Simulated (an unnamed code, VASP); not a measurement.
## Ta: VASP beside the unnamed code

```
Ta
1.0
    -1.65229    1.65229   -1.65229
    -1.65229   -1.65229    1.65229
    -0.99137    6.60915    6.60915
Ta
4
Direct
  0.73750 0.73750 0.87500
  0.46250 0.46250 0.12500
  0.88750 0.88750 0.37500
  0.31250 0.31250 0.62500
```

Alike in both runs: task single point; functional r2SCAN; k mesh 22 × 22 × 7; occupations gaussian, width 0.15 eV; no spin polarisation.

|  | VASP | unnamed code |
| --- | --- | --- |
| version | VASP 6.6.1 | unnamed code |
| potentials or method | VASP PAW PBE potentials, release 64 (Ta_pv) | scalar-relativistic, plane waves, PAW |
| plane-wave cutoff (eV) | 520 | 500 |
| valence electrons in the cell | 44 | 52 |

```tsv
	VASP	unnamed code	unnamed code less VASP
gap on the k mesh at the Fermi level (eV)	none	none	-
pressure (GPa)	3.4	2.6	-0.76
traceless stress, the component that is largest in VASP (GPa)	-4.00	-3.91	+0.091
rms of the force components (eV/Å)	1.210	1.187	-0.0230
```

VASP's potentials were made for PBE, not for r2SCAN. Atom by atom the forces differ by 0.025 eV/Å (rms over components). A gap of «none» marks a metal or a gap that the smearing closes. The functional is the same, so the differences come from potentials, cutoffs and numerics. VASP's potentials hold 44 valence electrons a cell and the unnamed code's 52, so a difference there can come from the potentials and not from the codes.

Neither program's run includes spin-orbit coupling.

Time and hardware:

- unnamed code: 49 s of wall time on 2 threads of an AMD EPYC 9R45 (Zen 5), started by `dft run input.yaml --threads 2 --pin off --max-ram 5120MiB --backend cpu --events-out ev --progress --plain --runs-dir out`.

Each time is that of a single run on a host shared with other jobs, which can slow it. A time includes anything else that the run computed. The unnamed code was a development build. These times show the scale of the cost.
